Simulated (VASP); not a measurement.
A run of VASP 6.6.1 is set up as follows.

File INCAR:

```
PREC = Accurate
ENCUT = 520
EDIFF = 1E-6
ISMEAR = 0
SIGMA = 0.02
LREAL = F
LASPH = T
NELM = 100
ALGO = Normal
ISIF = 2
LWAVE = F
LCHARG = F
GGA = PE
NBANDS = 15
```

KPOINTS

```
regular mesh
0
Gamma
  6 6 6
```

Contents of POSCAR:

```
CaSe
1.0
   -0.0282480000      3.1583640000      3.1676700000
    3.1919250000     -0.0497640000      3.1891860000
    3.1541730000      3.1421280000     -0.0120120000
Ca Se
1 1
Direct
    0.0073530303     -0.0000166667     -0.0027590909
    0.7426469697      0.7500166667      0.7527590909
```

Potentials or basis: VASP PAW PBE potentials, release 64 (Ca_sv, Se).

The run is started by

```sh
$ cat potpaw_PBE.64/Ca_sv/POTCAR potpaw_PBE.64/Se/POTCAR > POTCAR
$ mpirun -np 1 vasp_std > vasp.out
```

**Question.** Estimate the pressure.

**Answer.** 4.3 GPa.

**Question.** Estimate the largest force.

**Answer.** 0.285 eV/Å.

**Question.** What does it give for the band gap on the k mesh?

**Answer.** 3.42 eV, indirect (least direct gap 3.48 eV).

Forces on the atoms (eV/Å):
```
Ca   0.195 -0.187 -0.090
Se  -0.195  0.187  0.090
```

Caveat: the cell differs from its parent crystal (atoms moved at random and the cell strained at random). A k mesh can miss the band edges.

Run time: the PBE single point behind this (2 atoms in its input) needed 43 s on one MPI rank of Intel Xeon Platinum 8559C (Emerald Rapids). The host was shared with other jobs.
